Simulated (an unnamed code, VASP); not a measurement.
# SiO2 in VASP and in the unnamed code

File INCAR:

```
SYSTEM = SiO2
PREC = Accurate
ENCUT = 600
EDIFF = 1E-6
ISMEAR = 0
SIGMA = 0.05
LREAL = .False.
LASPH = .True.
NELM = 120
ALGO = Normal
ISIF = 2
LWAVE = .False.
LCHARG = .True.
GGA = PE
LELF = .True.
LVHAR = .True.
NBANDS = 34
ISYM = 0
GGA_COMPAT = .False.
```

Contents of KPOINTS:

```
Automatic mesh
0
Gamma
  6 6 6
  0 0 0
```

POSCAR

```
SiO2
1.0
    5.0349006298      0.0000000000      0.0000000000
   -2.5174503149      4.3603518510      0.0000000000
    0.0000000000      0.0000000000      5.3928820646
Si O
3 6
Direct
    0.4766091231      0.0000000000      0.3333333333
    0.0000000000      0.4766091231      0.6666666667
    0.5233908769      0.5233908769      0.0000000000
    0.4145274489      0.2557006051      0.2053852410
    0.7442993949      0.1588268438      0.5387185743
    0.8411731562      0.5854725511      0.8720519076
    0.2557006051      0.4145274489      0.7946147590
    0.1588268438      0.7442993949      0.4612814257
    0.5854725511      0.8411731562      0.1279480924
```

Input for the unnamed code:

```yaml
crystal:
  lattice:
    - [5.0349006298, 0.0, 0.0]
    - [-2.5174503149, 4.360351851, 0.0]
    - [0.0, 0.0, 5.3928820646]
  atoms:
    - { symbol: Si, position: [0.4766091231, 0.0, 0.3333333333] }
    - { symbol: Si, position: [0.0, 0.4766091231, 0.6666666667] }
    - { symbol: Si, position: [0.5233908769, 0.5233908769, 0.0] }
    - { symbol: O, position: [0.4145274489, 0.2557006051, 0.205385241] }
    - { symbol: O, position: [0.7442993949, 0.1588268438, 0.5387185743] }
    - { symbol: O, position: [0.8411731562, 0.5854725511, 0.8720519076] }
    - { symbol: O, position: [0.2557006051, 0.4145274489, 0.794614759] }
    - { symbol: O, position: [0.1588268438, 0.7442993949, 0.4612814257] }
    - { symbol: O, position: [0.5854725511, 0.8411731562, 0.1279480924] }
  symmetry: { detect: false }
basis:
  ecutwfc: 520.0
kpoints:
  mp_grid: { grid: [6, 6, 6] }
hamiltonian:
  xc: pbe
  pseudopotentials: { kind: paw, paw: { folder: soft_1 } }
scf:
  occupations: { method: gaussian, width: 0.05 }
output:
  forces: true
  eigenvalues: true
  stress: true
```

Alike in both runs: task single point; functional PBE; k mesh 6 × 6 × 6; occupations gaussian, width 0.05 eV; no spin polarisation.

|  | VASP | unnamed code |
| --- | --- | --- |
| version | VASP 6.6.1 | unnamed code |
| potentials or method | VASP PAW PBE potentials, release 64 (Si, O) | scalar-relativistic, plane waves, PAW |
| plane-wave cutoff (eV) | 600 | 520 |
| valence electrons in the cell | 48 | 48 |

|  | VASP | unnamed code | unnamed code less VASP |
| --- | --- | --- | --- |
| gap on the k mesh at the Fermi level (eV) | 5.78 | 5.79 | +0.003 |
| pressure (GPa) | 2.8 | 3.0 | +0.20 |
| traceless stress, the component that is largest in VASP (GPa) | 1.84 | 1.81 | -0.035 |
| rms of the force components (eV/Å) | 0.193 | 0.192 | -0.0017 |

Atom by atom the forces differ by 0.010 eV/Å (rms over components).

Time and hardware:

- unnamed code: 8.4 s of wall time on 2 threads of an AMD EPYC 9R45 (Zen 5), started by `dft run input.yaml --threads 2 --pin off --max-ram 4096MiB --backend cpu --events-out ev --progress --plain --runs-dir out`.

Each time is that of a single run on a shared host, so it is rough. A time includes anything else that the run computed. The unnamed code was a development build. These times show the scale of the cost.
